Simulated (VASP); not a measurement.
# C (Fmmm) in VASP: single point with LDA

Aim: the single point of C with LDA.

Everything below comes from runs of VASP 6.6.1. Logs are shortened: lines on timing, memory, paths and dates and some standing lists are left out, and cuts for length are marked.

**1. The cell of the first run**

It takes space group Fmmm (No. 69, orthorhombic). The conventional cell has a = 2.379 Å, b = 4.121 Å, c = 7.135 Å, α = 90.00°, β = 90.00°, γ = 90.00°. Within 1.8 Å of C (site symmetry m2m) lie 3 C at 1.37 Å.

**2. Single point, LDA**

INCAR

```
SYSTEM = C
ALGO = Normal
EDIFF = 1E-6
ENCUT = 600
GGA_COMPAT = .FALSE.
ISIF = 2
ISMEAR = -5
LASPH = .TRUE.
LCHARG = .FALSE.
LREAL = .FALSE.
LWAVE = .FALSE.
NBANDS = 11
NELM = 120
PREC = Accurate
SIGMA = 0.05
```

KPOINTS

```
k-points
0
G
  14 14 14
  0 0 0
```

POSCAR

```
C
1.0
    0.0000000000      2.0604872342      3.5676362887
    1.1895995880      0.0000000000      3.5676362887
    1.1895995880      2.0604872342      0.0000000000
C
2
Direct
    0.1666700000      0.8333300000      0.1666700000
    0.8333300000      0.1666700000      0.8333300000
```

Potentials or basis: VASP PAW LDA potentials, release 64 (C).

Run with:

```sh
$ cat potpaw_LDA.64/C/POTCAR > POTCAR
$ mpirun -np 1 vasp_std > vasp.out
```

OUTCAR:

```text
SYSTEM = C
   EDIFF = 1E-6
   ENCUT = 600
   ISIF = 2
   ISMEAR = -5
   LASPH = .TRUE.
   LREAL = .FALSE.
   NELM = 120
   PREC = Accurate

 ion  position               nearest neighbor table
   1  0.167  0.833  0.167-   2 1.37   2 1.37   2 1.37
   2  0.833  0.167  0.833-   1 1.37   1 1.37   1 1.37

  LATTYP: Found a face centered orthorhombic cell.
 ALAT       =     2.3791991760
 B/A-ratio  =     1.7320846905
 C/A-ratio  =     2.9990228012

  Lattice vectors:

 A1 = (   0.0000000000,   2.0604872342,   3.5676362887)
 A2 = (   1.1895995880,   0.0000000000,   3.5676362887)
 A3 = (   1.1895995880,   2.0604872342,   0.0000000000)

Analysis of symmetry for initial positions (statically):
=====================================================================
 Subroutine PRICEL returns:
 Original cell was already a primitive cell.

 Routine SETGRP: Setting up the symmetry group for a
 face centered orthorhombic supercell.

 Subroutine GETGRP returns: Found  8 space group operations
 (whereof  8 operations were pure point group operations)
 out of a pool of  8 trial point group operations.

The static configuration has the point symmetry D_2h.

Analysis of symmetry for dynamics (positions and initial velocities):
=====================================================================
 Subroutine PRICEL returns:
 Original cell was already a primitive cell.

 Routine SETGRP: Setting up the symmetry group for a
 face centered orthorhombic supercell.

 Subroutine GETGRP returns: Found  8 space group operations
 (whereof  8 operations were pure point group operations)
 out of a pool of  8 trial point group operations.

The dynamic configuration has the point symmetry D_2h.

 Subroutine INISYM returns: Found  8 space group operations
 (whereof  8 operations are pure point group operations),
 and found     1 'primitive' translations

----------------------------------------------------------------------------------------

                                     Primitive cell

  volume of cell :      17.4897

  direct lattice vectors                    reciprocal lattice vectors
     0.000000000  2.060487234  3.567636289    -0.420309493  0.242661052  0.140148816
     1.189599588  0.000000000  3.567636289     0.420309493 -0.242661052  0.140148816
     1.189599588  2.060487234  0.000000000     0.420309493  0.242661052 -0.140148816

  length of vectors
     4.119907321  3.760741399  2.379234083     0.505159526  0.505159526  0.505159526

  position of ions in fractional coordinates (direct lattice)
     0.166670000  0.833330000  0.166670000
     0.833330000  0.166670000  0.833330000

  ion indices of the primitive-cell ions
   primitive index   ion index
                 1           1
                 2           2

----------------------------------------------------------------------------------------

 KPOINTS: k-points

Automatic generation of k-mesh.
 Grid dimensions read from file:
 generate k-points for:   14   14   14

 Generating k-lattice:

  Cartesian coordinates                     Fractional coordinates (reciprocal lattice)
    -0.030022107  0.017332932  0.010010630     0.071428571  0.000000000  0.000000000
     0.030022107 -0.017332932  0.010010630     0.000000000  0.071428571  0.000000000
     0.030022107  0.017332932 -0.010010630     0.000000000  0.000000000  0.071428571

  Length of vectors
     0.036082823  0.036082823  0.036082823

  Shift w.r.t. Gamma in fractional coordinates (k-lattice)
     0.000000000  0.000000000  0.000000000

 TETIRR: Found   2310 inequivalent tetrahedra from    16464

 Subroutine IBZKPT returns following result:
 ===========================================

 Found    428 irreducible k-points:

 Following reciprocal coordinates:
            Coordinates               Weight
  0.000000  0.000000  0.000000      1.000000
  0.071429  0.000000  0.000000      8.000000
  0.142857  0.000000  0.000000      8.000000
  0.214286  0.000000  0.000000      8.000000
  0.285714  0.000000  0.000000      8.000000
  0.357143  0.000000  0.000000      8.000000
[... 16 lines left out ...]
  0.214286  0.142857  0.000000      8.000000
  0.285714  0.142857  0.000000      8.000000
 [... further k-points ...]
   k-points           NKPTS =    428   k-points in BZ     NKDIM =    428   number of bands    NBANDS=     11
   number of dos      NEDOS =    301   number of ions     NIONS =      2
   total plane-waves  NPLWV =  21600
   dimension x,y,z NGX =    36 NGY =   30 NGZ =   20
   dimension x,y,z NGXF=    72 NGYF=   60 NGZF=   40
   ions per type =               2
   NGX,Y,Z   is equivalent  to a cutoff of  14.53, 13.26, 13.97 a.u.
   NGXF,Y,Z  is equivalent  to a cutoff of  29.05, 26.52, 27.95 a.u.
 SYSTEM =  C
   PREC   = accura    normal or accurate (medium, high low for compatibility)
   ISTART =      0    job   : 0-new  1-cont  2-samecut
   ICHARG =      2    charge: 1-file 2-atom 10-const
   ISPIN  =      1    spin polarized calculation?
   LNONCOLLINEAR =      F non collinear calculations
   LSORBIT =      F    spin-orbit coupling
   LASPH  =      T    aspherical Exc in radial PAW
   ENCUT  =  600.0 eV  44.10 Ry    6.64 a.u.   8.23  7.51  4.75*2*pi/ulx,y,z
   NELM   =    120;   NELMIN=  2; NELMDL= -5     # of ELM steps
   EDIFF  = 0.1E-05   stopping-criterion for ELM
   LREAL  =      F    real-space projection
   EDIFFG = 0.1E-04   stopping-criterion for IOM
   NSW    =      0    number of steps for IOM
   IBRION =     -1    ionic relax: 0-MD 1-quasi-New 2-CG
   NFREE  =      0    steps in history (QN), initial steepest desc. (CG)
   ISIF   =      2    stress and relaxation
   ISYM   =      2    0-nonsym 1-usesym 2-fastsym
   POTIM  = 0.5000    time-step for ionic-motion
   TEBEG  =    0.0;   TEEND  =   0.0 temperature during run
   PSTRESS=    0.0 pullay stress
   NELECT =       8.0000    total number of electrons
   NUPDOWN=      -1.0000    fix difference up-down
   EMIN   =  10.00;   EMAX   =-10.00  energy-range for DOS
   EFERMI =   0.00;   METHOD = LEGACY
   ISMEAR =    -5;   SIGMA  =   0.05  broadening in eV -4-tet -1-fermi 0-gaus
   EFERMI_NEDOS =   21; number of points for ismear=-14 and -15
   IALGO  =     38    algorithm
   IMIX   =      4    mixing-type and parameters
     AMIX     =   0.40;   BMIX     =  1.00
     AMIX_MAG =   1.60;   BMIX_MAG =  1.00
  volume/ion in A,a.u.               =       8.74        59.01
  Fermi-wavevector in a.u.,A,eV,Ry     =   1.261376  2.383654 21.647797  1.591068
  Thomas-Fermi vector in A             =   2.394838
   LORBIT       =      0    0 simple, 1 ext, 2 COOP (PROOUT), +10 PAW based schemes
   GGA     = CA    functional components
   LHFCALC =     F    Hartree Fock is set to
   AEXX    =    0.0000 exact exchange contribution
   IVDW    =     0    specifies the selected vdW correction
   LEPSILON=     F    determine dielectric tensor
   LRPA    =     F    only Hartree local field effects (RPA)
 non-spin polarized calculation
 Fermi weights with tetrahedron method with Bloechl corrections
  energy-cutoff  :      600.00
  volume of cell :       17.49
 maximum number of plane-waves:       596
 NGX is ok and might be reduce to    36

 number of electron       8.0000000 magnetization

 Free energy of the ion-electron system (eV)
  ---------------------------------------------------
  ext. energy  EPLUGINS =         0.00000000
  ---------------------------------------------------
  free energy    TOTEN  =       -20.10613908 eV

  energy without entropy =      -20.10613908  energy(sigma->0) =      -20.10613908

 E-fermi :   4.5974     XC(G=0): -10.5573

 val. band max:        4.4742124166   @ k =   0.5000  -0.1429   0.3571
 cond. band min:       5.1801917297   @ k =  -0.0714   0.2857   0.2857
 fundamental gap:      0.7059793131
 Fermi energy:         4.5974143649

 k-point     1 :       0.0000    0.0000    0.0000
  band No.  band energies     occupation
      1     -15.5795      2.00000
      2      -2.9694      2.00000
      3       1.6956      2.00000
      4       1.7063      2.00000
      5       7.6509      0.00000
      6      13.6634      0.00000
      7      13.7003      0.00000
      8      17.3118      0.00000
      9      20.0467      0.00000
     10      27.8445      0.00000
     11      28.3640      0.00000

 k-point     2 :       0.0714    0.0000    0.0000
  band No.  band energies     occupation
      1     -15.4491      2.00000
      2      -2.8378      2.00000
      3       1.2118      2.00000
      4       1.4155      2.00000
      5       7.8631      0.00000
      6      13.7691      0.00000
      7      14.2432      0.00000
      8      16.8165      0.00000
      9      20.2232      0.00000
     10      27.5081      0.00000
     11      28.8010      0.00000

 k-point     3 :       0.1429    0.0000    0.0000
  band No.  band energies     occupation
      1     -15.0593      2.00000
      2      -2.4428      2.00000
      3      -0.0861      2.00000
      4       0.7179      2.00000
      5       8.4974      0.00000
      6      13.8667      0.00000
      7      15.4603      0.00000
      8      15.7915      0.00000
      9      20.7909      0.00000
     10      26.3275      0.00000
     11      29.8978      0.00000
[... 267 lines left out ...]
 k-point    23 :       0.2143    0.1429    0.0000
  band No.  band energies     occupation
      1     -15.4006      2.00000
      2      -3.2737      2.00000
      3       1.2078      2.00000
      4       1.4152      2.00000
      5       9.0022      0.00000
      6      13.7599      0.00000
      7      14.2424      0.00000
      8      16.8494      0.00000
      9      20.1889      0.00000
     10      25.6350      0.00000
     11      28.7041      0.00000

 k-point    24 :       0.2857    0.1429    0.0000
  band No.  band energies     occupation
      1     -14.9994      2.00000
      2      -2.9646      2.00000
      3      -0.0954      2.00000
      4       0.7180      2.00000
      5       9.9354      0.00000
      6      13.8558      0.00000
      7      15.5375      0.00000
      8      15.7960      0.00000
      9      20.7089      0.00000
     10      24.8589      0.00000
     11      29.4178      0.00000

 [... further k-points ...]

------------------------ aborting loop because EDIFF is reached ----------------------------------------

  FORCE on cell =-STRESS in cart. coord.  units (eV):
  Direction    XX          YY          ZZ          XY          YZ          ZX
  --------------------------------------------------------------------------------------
  -------------------------------------------------------------------------------------
  Total        4.1474355      4.1514811     -0.1750459      0.0000000      0.0000000      0.0000000
  in kB      379.9346654    380.3052739    -16.0354522      0.0000000      0.0000000      0.0000000
  external PRESSURE =     248.0681624 kB  Pullay stress =       0.0000000 kB

 VOLUME and BASIS-vectors are now :
 -----------------------------------------------------------------------------
  energy-cutoff  :      600.00
  volume of cell :       17.49
      direct lattice vectors                 reciprocal lattice vectors
     0.000000000  2.060487234  3.567636289    -0.420309493  0.242661052  0.140148816
     1.189599588  0.000000000  3.567636289     0.420309493 -0.242661052  0.140148816
     1.189599588  2.060487234  0.000000000     0.420309493  0.242661052 -0.140148816

 POSITION                                       TOTAL-FORCE (eV/Angst)
 -----------------------------------------------------------------------------------
      1.18960      0.68684      3.56764         0.000000      0.016877      0.000000
      1.18960      3.43413      3.56764         0.000000     -0.016877      0.000000
 -----------------------------------------------------------------------------------
    total drift:                               -0.000000     -0.000000     -0.000000

  FREE ENERGIE OF THE ION-ELECTRON SYSTEM (eV)
  ---------------------------------------------------
  free  energy   TOTEN  =       -20.1061390758 eV

  energy  without entropy=      -20.1061390758  energy(sigma->0) =      -20.10613908
```

Run time: 1.9 min. Hardware: 1 thread of Intel Xeon 8481C, shared host; peak memory 0.2 GiB.

What came out:

```yaml
Free_energy: -20.1061 eV
Pressure: 24.8 GPa
Largest_force: 0.017 eV/Å
```

Forces on the atoms (eV/Å):
```
C    0.000  0.017  0.000
C    0.000 -0.017  0.000
```

Caveat: the stress differs along the axes, from -2 to 38 GPa.
